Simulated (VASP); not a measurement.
# ZnSe (zinc blende type) (F-43m) in VASP: further runs

ZnSe (zinc blende type) is run at these levels: HSE06; tasks: single point.

Everything below comes from runs of VASP 6.6.1. Logs are shortened: lines on timing, memory, paths and dates and some standing lists are left out, and cuts for length are marked.

**1. The cell of the first run**

It takes space group F-43m (No. 216, cubic). Conventional cell: a = 5.816 Å, b = 5.816 Å, c = 5.816 Å, α = 90.00°, β = 90.00°, γ = 90.00°. Within 3.3 Å of Zn (site symmetry -43m) lie 4 Se at 2.52 Å. Within 3.3 Å of Se (site symmetry -43m) lie 4 Zn at 2.52 Å.

**2. Single point, HSE06**

The input, POSCAR:

```
ZnSe
1.0
    0.0000000000      2.9077674890      2.9077674890
    2.9077674890      0.0000000000      2.9077674890
    2.9077674890      2.9077674890      0.0000000000
Zn Se
1 1
Direct
    0.0000000000      0.0000000000      0.0000000000
    0.2500000000      0.2500000000      0.2500000000
```

The input, INCAR.step1:

```
  PREC = Accurate
  ENCUT = 520
  EDIFF = 1E-5
  ISMEAR = -1
  SIGMA = 0.05
  LREAL = F
  LASPH = T
  NELM = 80
  ALGO = Normal
  ISIF = 2
  LWAVE = T
  NBANDS = 16
  GGA = PE
```

The input, INCAR.step2:

```
  PREC = Accurate
  ENCUT = 520
  EDIFF = 1E-6
  ISMEAR = -1
  SIGMA = 0.05
  LREAL = F
  LASPH = T
  NELM = 80
  ALGO = Normal
  ISIF = 2
  LWAVE = F
  LCHARG = T
  GGA = PE
  LHFCALC = T
  HFSCREEN = 0.2079
  PRECFOCK = Normal
  LELF = T
  LVHAR = T
  NBANDS = 16
  ISTART = 1
```

The input, KPOINTS:

```
Automatic mesh
0
Gamma
  4 4 4
```

Potentials or basis: VASP PAW PBE potentials, release 64 (Zn, Se).

Launch:

```console
cat potpaw_PBE.64/Zn/POTCAR potpaw_PBE.64/Se/POTCAR > POTCAR
cp INCAR.step1 INCAR
mpirun -np 1 vasp_std > vasp.out
cp INCAR.step2 INCAR
mpirun -np 1 vasp_std > vasp.out
```

OUTCAR:

```text
PREC = Accurate
   ENCUT = 520
   EDIFF = 1E-6
   ISMEAR = -1
   LREAL = F
   LASPH = T
   NELM = 80
   ISIF = 2
   GGA = PE
   LHFCALC = T
   HFSCREEN = 0.2079
   PRECFOCK = Normal
   ISTART = 1

 ion  position               nearest neighbor table
   1  0.000  0.000  0.000-   2 2.52   2 2.52   2 2.52   2 2.52
   2  0.250  0.250  0.250-   1 2.52   1 2.52   1 2.52   1 2.52

  LATTYP: Found a face centered cubic cell.
 ALAT       =     5.8155349780

  Lattice vectors:

 A1 = (   0.0000000000,   2.9077674890,   2.9077674890)
 A2 = (   2.9077674890,   0.0000000000,   2.9077674890)
 A3 = (   2.9077674890,   2.9077674890,   0.0000000000)

Analysis of symmetry for initial positions (statically):
=====================================================================
 Subroutine PRICEL returns:
 Original cell was already a primitive cell.

 Routine SETGRP: Setting up the symmetry group for a
 face centered cubic supercell.

 Subroutine GETGRP returns: Found 24 space group operations
 (whereof 24 operations were pure point group operations)
 out of a pool of 48 trial point group operations.

The static configuration has the point symmetry T_d .

Analysis of symmetry for dynamics (positions and initial velocities):
=====================================================================
 Subroutine PRICEL returns:
 Original cell was already a primitive cell.

 Routine SETGRP: Setting up the symmetry group for a
 face centered cubic supercell.

 Subroutine GETGRP returns: Found 24 space group operations
 (whereof 24 operations were pure point group operations)
 out of a pool of 48 trial point group operations.

The dynamic configuration has the point symmetry T_d .

 Subroutine INISYM returns: Found 24 space group operations
 (whereof 24 operations are pure point group operations),
 and found     1 'primitive' translations

----------------------------------------------------------------------------------------

                                     Primitive cell

  volume of cell :      49.1710

  direct lattice vectors                    reciprocal lattice vectors
     0.000000000  2.907767489  2.907767489    -0.171953226  0.171953226  0.171953226
     2.907767489  0.000000000  2.907767489     0.171953226 -0.171953226  0.171953226
     2.907767489  2.907767489  0.000000000     0.171953226  0.171953226 -0.171953226

  length of vectors
     4.112204219  4.112204219  4.112204219     0.297831724  0.297831724  0.297831724

  position of ions in fractional coordinates (direct lattice)
     0.000000000  0.000000000  0.000000000
     0.250000000  0.250000000  0.250000000

  ion indices of the primitive-cell ions
   primitive index   ion index
                 1           1
                 2           2

----------------------------------------------------------------------------------------

 KPOINTS: Automatic mesh

Automatic generation of k-mesh.
 Grid dimensions read from file:
 generate k-points for:    4    4    4

 Generating k-lattice:

  Cartesian coordinates                     Fractional coordinates (reciprocal lattice)
    -0.042988306  0.042988306  0.042988306     0.250000000  0.000000000  0.000000000
     0.042988306 -0.042988306  0.042988306     0.000000000  0.250000000  0.000000000
     0.042988306  0.042988306 -0.042988306     0.000000000  0.000000000  0.250000000

  Length of vectors
     0.074457931  0.074457931  0.074457931

  Shift w.r.t. Gamma in fractional coordinates (k-lattice)
     0.000000000  0.000000000  0.000000000

 Subroutine IBZKPT returns following result:
 ===========================================

 Found      8 irreducible k-points:

 Following reciprocal coordinates:
            Coordinates               Weight
  0.000000  0.000000  0.000000      1.000000
  0.250000  0.000000  0.000000      8.000000
  0.500000  0.000000  0.000000      4.000000
  0.250000  0.250000  0.000000      6.000000
  0.500000  0.250000  0.000000     24.000000
 -0.250000  0.250000  0.000000     12.000000
  0.500000  0.500000  0.000000      3.000000
 -0.250000  0.500000  0.250000      6.000000
   k-points           NKPTS =      8   k-points in BZ     NKDIM =     64   number of bands    NBANDS=     16
   number of dos      NEDOS =    301   number of ions     NIONS =      2
   total plane-waves  NPLWV =  32768
   dimension x,y,z NGX =    32 NGY =   32 NGZ =   32
   dimension x,y,z NGXF=    64 NGYF=   64 NGZF=   64
   ions per type =               1   1
   NGX,Y,Z   is equivalent  to a cutoff of  12.94, 12.94, 12.94 a.u.
   NGXF,Y,Z  is equivalent  to a cutoff of  25.87, 25.87, 25.87 a.u.
 SYSTEM =  unknown system
   PREC   = accura    normal or accurate (medium, high low for compatibility)
   ISTART =      1    job   : 0-new  1-cont  2-samecut
   ICHARG =      0    charge: 1-file 2-atom 10-const
   ISPIN  =      1    spin polarized calculation?
   LNONCOLLINEAR =      F non collinear calculations
   LSORBIT =      F    spin-orbit coupling
   LASPH  =      T    aspherical Exc in radial PAW
   ENCUT  =  520.0 eV  38.22 Ry    6.18 a.u.   7.65  7.65  7.65*2*pi/ulx,y,z
   NELM   =     80;   NELMIN=  2; NELMDL=  0     # of ELM steps
   EDIFF  = 0.1E-05   stopping-criterion for ELM
   LREAL  =      F    real-space projection
   EDIFFG = 0.1E-04   stopping-criterion for IOM
   NSW    =      0    number of steps for IOM
   IBRION =     -1    ionic relax: 0-MD 1-quasi-New 2-CG
   NFREE  =      0    steps in history (QN), initial steepest desc. (CG)
   ISIF   =      2    stress and relaxation
   ISYM   =      3    0-nonsym 1-usesym 2-fastsym
   POTIM  = 0.5000    time-step for ionic-motion
   TEBEG  =    0.0;   TEEND  =   0.0 temperature during run
   PSTRESS=    0.0 pullay stress
   NELECT =      18.0000    total number of electrons
   NUPDOWN=      -1.0000    fix difference up-down
   EMIN   =  10.00;   EMAX   =-10.00  energy-range for DOS
   EFERMI =   0.00;   METHOD = LEGACY
   ISMEAR =    -1;   SIGMA  =   0.05  broadening in eV -4-tet -1-fermi 0-gaus
   EFERMI_NEDOS =   21; number of points for ismear=-14 and -15
   IALGO  =     38    algorithm
   IMIX   =      1    mixing-type and parameters
     AMIX     =   0.40;   BMIX     =  1.00
     AMIX_MAG =   1.60;   BMIX_MAG =  1.00
  volume/ion in A,a.u.               =      24.59       165.91
  Fermi-wavevector in a.u.,A,eV,Ry     =   1.171105  2.213068 18.660226  1.371488
  Thomas-Fermi vector in A             =   2.307554
   LORBIT       =      0    0 simple, 1 ext, 2 COOP (PROOUT), +10 PAW based schemes
   GGA     = PE    functional components
   LHFCALC =     T    Hartree Fock is set to
   PRECFOCK=normal    Normal, Fast or Accurate (Low or Medium for compatibility)
   ENCUT4O =  -1.0   cutoff for four orbital integrals eV
   NKREDX  =     1    reduce k-point grid by
   NKREDY  =     1    reduce k-point grid by
   NKREDZ  =     1    reduce k-point grid by
   AEXX    =    0.2500 exact exchange contribution
   HFSCREEN=    0.2079 screening length (either q_TF or 0.3 A-1)
   HFSCREENC=   0.2079 screening length for correlation (either q_TF or 0.3 A-1)
   ENCUTFOCK=  -1.0 apply spherical cutoff to Coloumb kernel
   IVDW    =     0    specifies the selected vdW correction
   LEPSILON=     F    determine dielectric tensor
   LRPA    =     F    only Hartree local field effects (RPA)
 non-spin polarized calculation
  energy-cutoff  :      520.00
  volume of cell :       49.17
 maximum number of plane-waves:      1363
 NGX is ok and might be reduce to    32

 number of electron      18.0000008 magnetization

 Free energy of the ion-electron system (eV)
  ---------------------------------------------------
  ext. energy  EPLUGINS =         0.00000000
  ---------------------------------------------------
  free energy    TOTEN  =        -7.35487890 eV

  energy without entropy =       -7.35487890  energy(sigma->0) =       -7.35487890

 E-fermi :   1.4513     XC(G=0):  -7.4543

 val. band max:        0.3575106057   @ k =   0.0000   0.0000   0.0000
 cond. band min:       2.4374084910   @ k =   0.0000   0.0000   0.0000
 fundamental gap:      2.0798978853
 Fermi energy:         1.4513373779

 k-point     1 :       0.0000    0.0000    0.0000
  band No.  band energies     occupation
      1     -13.5134      2.00000
      2      -7.6303      2.00000
      3      -7.6303      2.00000
      4      -7.6303      2.00000
      5      -7.3624      2.00000
      6      -7.3624      2.00000
[... 8 lines left out ...]
     15      12.8559      0.00000
     16      12.8559      0.00000

 k-point     2 :       0.2500    0.0000    0.0000
  band No.  band energies     occupation
      1     -13.1743      2.00000
      2      -7.5927      2.00000
      3      -7.5927      2.00000
      4      -7.5226      2.00000
      5      -7.3626      2.00000
      6      -7.3626      2.00000
[... 8 lines left out ...]
     15      11.8397      0.00000
     16      12.0885      0.00000

 k-point     3 :       0.5000    0.0000    0.0000
  band No.  band energies     occupation
      1     -12.7859      2.00000
      2      -7.5644      2.00000
      3      -7.5644      2.00000
      4      -7.3516      2.00000
      5      -7.3516      2.00000
      6      -7.2084      2.00000
[... 8 lines left out ...]
     15      14.5043      0.00000
     16      14.5043      0.00000

 k-point     4 :       0.2500    0.2500    0.0000
  band No.  band energies     occupation
      1     -13.0611      2.00000
      2      -7.5608      2.00000
      3      -7.5490      2.00000
      4      -7.5490      2.00000
      5      -7.3749      2.00000
      6      -7.3455      2.00000
[... 8 lines left out ...]
     15      13.7405      0.00000
     16      15.0730      0.00000

 k-point     5 :       0.5000    0.2500    0.0000
  band No.  band energies     occupation
      1     -12.6716      2.00000
      2      -7.5386      2.00000
      3      -7.5076      2.00000
      4      -7.4158      2.00000
      5      -7.3443      2.00000
      6      -7.1949      2.00000
[... 8 lines left out ...]
     15      14.6721      0.00000
     16      15.3800      0.00000

 k-point     6 :      -0.2500    0.2500    0.0000
  band No.  band energies     occupation
      1     -12.8016      2.00000
      2      -7.5481      2.00000
      3      -7.5450      2.00000
      4      -7.3870      2.00000
      5      -7.3709      2.00000
      6      -7.2788      2.00000
[... 8 lines left out ...]
     15      13.3530      0.00000
     16      15.3696      0.00000

 k-point     7 :       0.5000    0.5000    0.0000
  band No.  band energies     occupation
      1     -12.5433      2.00000
      2      -7.5102      2.00000
      3      -7.4536      2.00000
      4      -7.4535      2.00000
      5      -7.3286      2.00000
      6      -7.1678      2.00000
[... 8 lines left out ...]
     15      15.3888      0.00000
     16      15.7717      0.00000

 k-point     8 :      -0.2500    0.5000    0.2500
  band No.  band energies     occupation
      1     -12.5401      2.00000
      2      -7.5104      2.00000
      3      -7.4933      2.00000
      4      -7.3917      2.00000
      5      -7.3669      2.00000
      6      -7.0856      2.00000
[... 8 lines left out ...]
     15      15.1592      0.00000
     16      15.3385      0.00000

------------------------ aborting loop because EDIFF is reached ----------------------------------------

  FORCE on cell =-STRESS in cart. coord.  units (eV):
  Direction    XX          YY          ZZ          XY          YZ          ZX
  --------------------------------------------------------------------------------------
  -------------------------------------------------------------------------------------
  Total       -0.9353918     -0.9353918     -0.9353918      0.0000000      0.0000000      0.0000000
  in kB      -30.4786074    -30.4786074    -30.4786074      0.0000000      0.0000000      0.0000000
  external PRESSURE =     -30.4786074 kB  Pullay stress =       0.0000000 kB

 VOLUME and BASIS-vectors are now :
 -----------------------------------------------------------------------------
  energy-cutoff  :      520.00
  volume of cell :       49.17
      direct lattice vectors                 reciprocal lattice vectors
     0.000000000  2.907767489  2.907767489    -0.171953226  0.171953226  0.171953226
     2.907767489  0.000000000  2.907767489     0.171953226 -0.171953226  0.171953226
     2.907767489  2.907767489  0.000000000     0.171953226  0.171953226 -0.171953226

 POSITION                                       TOTAL-FORCE (eV/Angst)
 -----------------------------------------------------------------------------------
      0.00000      0.00000      0.00000         0.000000      0.000000      0.000000
      1.45388      1.45388      1.45388        -0.000000     -0.000000     -0.000000
 -----------------------------------------------------------------------------------
    total drift:                                0.000210      0.000180      0.000123

  FREE ENERGIE OF THE ION-ELECTRON SYSTEM (eV)
  ---------------------------------------------------
  free  energy   TOTEN  =        -7.3548789016 eV

  energy  without entropy=       -7.3548789014  energy(sigma->0) =       -7.35487890
```

It took 8.3 min on 1 thread of Intel Xeon Platinum 8488C (Sapphire Rapids), shared host; peak memory 0.29 GiB.

Results:

| Quantity | Value |
| --- | --- |
| Free energy | -7.3549 eV |
| Pressure | -3.0 GPa |
| Band gap on the k mesh | 2.08 eV |

Caveat: the k points lie up to 0.47 Å⁻¹ apart; the PAW data sets were made with another functional, which shifts forces and pressure a little.

**3. Single point, HSE06**

POSCAR is that of step 2.

The input, INCAR.step1:

```
SYSTEM = ZnSe
PREC     = Accurate       ! precision mode
ENCUT    = 520            ! plane-wave cutoff, eV
EDIFF    = 1E-5           ! SCF threshold, eV
ISMEAR   = -1             ! smearing method
SIGMA    = 0.05           ! smearing width, eV
LREAL    = .FALSE.        ! projectors in reciprocal space
LASPH    = .TRUE.         ! aspherical terms in the spheres
NELM     = 80             ! most SCF steps
ALGO     = Normal         ! electronic algorithm
ISIF     = 2              ! what is computed and relaxed
LWAVE    = .TRUE.         ! write WAVECAR
LCHARG   = .FALSE.        ! write CHGCAR
NBANDS   = 16             ! bands
GGA      = PE             ! functional
```

The input, INCAR.step2:

```
SYSTEM = ZnSe
PREC     = Accurate       ! precision mode
ENCUT    = 520            ! plane-wave cutoff, eV
EDIFF    = 1E-7           ! SCF threshold, eV
ISMEAR   = -1             ! smearing method
SIGMA    = 0.05           ! smearing width, eV
LREAL    = .FALSE.        ! projectors in reciprocal space
LASPH    = .TRUE.         ! aspherical terms in the spheres
NELM     = 80             ! most SCF steps
ALGO     = Normal         ! electronic algorithm
ISIF     = 2              ! what is computed and relaxed
LWAVE    = .FALSE.        ! write WAVECAR
LCHARG   = .FALSE.        ! write CHGCAR
GGA      = PE             ! functional
LHFCALC  = .TRUE.         ! exact exchange
HFSCREEN = 0.2079         ! screening, 1/A
PRECFOCK = Normal       
NBANDS   = 16             ! bands
ISTART   = 1
```

The input, KPOINTS:

```
Automatic mesh
0
G
  4 4 4
  0 0 0
```

Potentials or basis: VASP PAW PBE potentials, release 64 (Zn, Se).

Launch:

```console
cat potpaw_PBE.64/Zn/POTCAR potpaw_PBE.64/Se/POTCAR > POTCAR
cp INCAR.step1 INCAR
mpirun -np 1 vasp_std > vasp.out
cp INCAR.step2 INCAR
mpirun -np 1 vasp_std > vasp.out
```

Run time: 7.2 min. Hardware: 1 thread of Intel Xeon Platinum 8488C (Sapphire Rapids), shared host; peak memory 0.29 GiB.

The run converged. Its results:

```yaml
Free_energy: -7.3549 eV
Pressure: -3.0 GPa
Band_gap_on_the_k_mesh: 2.08 eV
```

Levels at points of the mesh, in eV from the valence-band top:
| k point | band 5 | band 6 | band 7 | band 8 | band 9 | band 10 | band 11 | band 12 | band 13 | band 14 |
| --- | --- | --- | --- | --- | --- | --- | --- | --- | --- | --- |
| (0.00, 0.00, 0.00) | -7.72 | -7.72 | 0.00 | 0.00 | 0.00 | 2.08 | 6.94 | 6.94 | 6.94 | 10.94 |
| (0.50, 0.00, 0.00) | -7.71 | -7.57 | -5.03 | -0.80 | -0.80 | 3.49 | 7.48 | 7.48 | 9.49 | 11.91 |
| (0.50, 0.50, 0.00) | -7.69 | -7.53 | -4.74 | -2.03 | -2.03 | 4.01 | 4.48 | 11.57 | 12.24 | 12.24 |

Caveat: the k points lie up to 0.47 Å⁻¹ apart; the PAW data sets were made with another functional, which shifts forces and pressure a little.
